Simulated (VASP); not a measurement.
**Na2IBr: single point with LDA**

Na2IBr:

```xyz
4
Lattice="2.1962 1.2680 7.1636 -2.1962 1.2680 7.1636 0.0000 -2.5360 7.1636" Properties=species:S:1:pos:R:3 pbc="T T T"
Br    2.1962    1.2680    7.1636
I     0.0000    0.0000   10.7455
Na    0.0000    0.0000    5.5073
Na    0.0000    0.0000   15.9836
```

```json
{
  "Program": "VASP 6.6.1",
  "Task": "single point",
  "Functional": "LDA",
  "Potentials or basis": "VASP PAW LDA potentials, release 64 (Br, I, Na_pv)",
  "Cutoff": "500 eV",
  "k mesh": "4 × 4 × 4",
  "Occupations": "gaussian, width 0.01 eV",
  "Spin": "no spin polarisation"
}
```

* Pressure: -1.6 GPa
* Largest force: 0.010 eV/Å
* Band gap on the k mesh: 3.00 eV

Forces in eV/Å, atoms in the order of the input:
```
Br   0.000  0.000  0.000
I    0.000  0.000  0.000
Na   0.000  0.000 -0.010
Na   0.000  0.000  0.010
```

Levels at points of the mesh, in eV from the valence-band top:
```tsv
k point	band 10	band 11	band 12	band 13	band 14	band 15	band 16	band 17	band 18	band 19
(0.00, 0.00, 0.00)	-1.21	-1.21	-0.48	0.00	0.00	3.00	4.99	7.72	7.72	8.19
(0.50, 0.00, 0.00)	-2.11	-1.70	-1.48	-1.11	-0.51	5.37	5.54	6.31	7.15	7.32
(0.50, 0.50, 0.00)	-2.40	-1.52	-1.27	-0.66	-0.44	4.43	4.93	5.52	7.73	7.78
(0.50, 0.50, 0.50)	-1.65	-1.20	-1.20	-0.03	-0.03	4.25	4.86	7.06	7.96	8.13
```

It took 72 s on 1 thread of Intel Xeon 8481C (shared host), peak memory 0.33 GiB.

Caveat: spin-orbit coupling is left out, which moves the levels of the heavy elements.
